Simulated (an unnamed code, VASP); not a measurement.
Two plane-wave programs on C

```xyz
2
Lattice="0.0000 1.7858 1.7858 1.7858 0.0000 1.7858 1.7858 1.7858 0.0000" Properties=species:S:1:pos:R:3 pbc="T T T"
C     0.0000    0.0000    0.0000
C     0.8929    0.8929    0.8929
```

Alike in both runs: task single point; functional PBE; k mesh 12 × 12 × 12; occupations gaussian, width 0.02 eV; no spin polarisation.

|  | VASP | unnamed code |
| --- | --- | --- |
| version | VASP 6.6.1 | unnamed code |
| potentials or method | VASP PAW PBE potentials, release 64 (C) | scalar-relativistic, plane waves, PAW |
| plane-wave cutoff (eV) | 600 | 600 |
| valence electrons in the cell | 8 | 8 |

|  | VASP | unnamed code | unnamed code less VASP |
| --- | --- | --- | --- |
| gap on the k mesh at the Fermi level (eV) | 4.14 | 4.15 | +0.009 |
| least direct gap on the mesh (eV) | 5.58 | 5.59 | +0.007 |
| pressure (GPa) | 0.0 | 0.0 | +0.01 |

Run times:

|  | VASP | unnamed code |
| --- | --- | --- |
| wall time | not given | 0.5 s |
| run on | 1 core | 2 threads |
| processor | Intel Xeon 8259CL | Intel Xeon 6975P-C (Granite Rapids) |
| launch command | `mpirun -np 1 vasp_std > vasp.out` | `dft run input.yaml --threads 2 --pin off --max-ram 5120MiB --backend cpu --events-out ev --progress --plain --runs-dir out` |

Each time is that of a single run on a host shared with other jobs, which can slow it. A time includes anything else that the run computed. The unnamed code was a development build.
